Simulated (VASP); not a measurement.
Input of a VASP 6.6.1 run:

Contents of INCAR:

```
PREC = Accurate
ENCUT = 500
EDIFF = 1E-6
ISMEAR = -1
SIGMA = 0.1
LREAL = False
LASPH = True
NELM = 200
ALGO = Normal
ISIF = 2
LWAVE = False
LCHARG = False
ISPIN = 2
MAGMOM = 1
LORBIT = 11
LMAXMIX = 4
GGA = PE
NBANDS = 16
GGA_COMPAT = False
```

File KPOINTS:

```
Automatic mesh
0
Gamma
  8 8 8
```

Contents of POSCAR:

```
V
1.0
   -1.5143500000      1.5143500000      1.5143500000
    1.5143500000     -1.5143500000      1.5143500000
    1.5143500000      1.5143500000     -1.5143500000
V
1
Direct
    0.0000000000      0.0000000000      0.0000000000
```

Potentials or basis: VASP PAW PBE potentials, release 64 (V_sv).

The run is started by

```bash
$ cat potpaw_PBE.64/V_sv/POTCAR > POTCAR
$ mpirun -np 1 vasp_std > vasp.out
```

Predict the pressure.

-5.9 GPa.

Estimate the net moment.

0.00 μB per cell.

Caveat: the k points lie up to 0.37 Å⁻¹ apart; the moments typed at the start vanished in this run.

Timing: the PBE single point behind this needed 13 s (wall time) on one MPI rank of Intel Xeon 8481C. The host was shared with other jobs.
